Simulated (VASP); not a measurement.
Here is a VASP 6.6.1 calculation.

INCAR

```
ALGO = Normal ; DIPOL = 0.5 0.5 0.343
EDIFF = 1E-6 ; ENCUT = 520
GGA = PE ; GGA_COMPAT = False
IDIPOL = 3 ; ISIF = 2
ISMEAR = 0 ; ISPIN = 2
LASPH = True ; LCHARG = False
LDIPOL = True ; LORBIT = 11
LREAL = False ; LWAVE = False
MAGMOM = 0 0 0 2 ; NBANDS = 18
NELM = 200 ; NELMDL = -8
PREC = Accurate ; SIGMA = 0.1
```

KPOINTS

```
k-points
0
Gamma
  9 9 1
```

The input POSCAR:

```
Al3C
1.0
    2.8567582918      0.0000000000      0.0000000000
   -1.4283791459      2.4740252532      0.0000000000
    0.0000000000      0.0000000000     21.6013782090
Al C
3 1
Direct
    0.6666666667      0.3333333333      0.1851733700
    0.3333333333      0.6666666667      0.2916813796
    0.0000000000      0.0000000000      0.3981865474
    0.3333333333     -0.3333333333      0.4967913670
```

Potentials or basis: VASP PAW PBE potentials, release 64 (Al, C).

Run with:

```console
$ cat potpaw_PBE.64/Al/POTCAR potpaw_PBE.64/C/POTCAR > POTCAR
$ mpirun -np 1 vasp_std > vasp.out
```

Problem. Estimate the net moment.

Solution. 0.00 μB per cell.

Problem. Estimate the largest force.

Solution. 2.173 eV/Å.

Forces on the atoms (eV/Å):
```
Al   0.000  0.000 -0.155
Al   0.000  0.000  0.137
Al   0.000  0.000  2.173
C    0.000  0.000 -2.156
```

Run time: the PBE single point behind this (4 atoms in its input) took 10 min of wall time on one MPI rank of Intel Xeon 8259CL. The host was shared, so the time is rough.
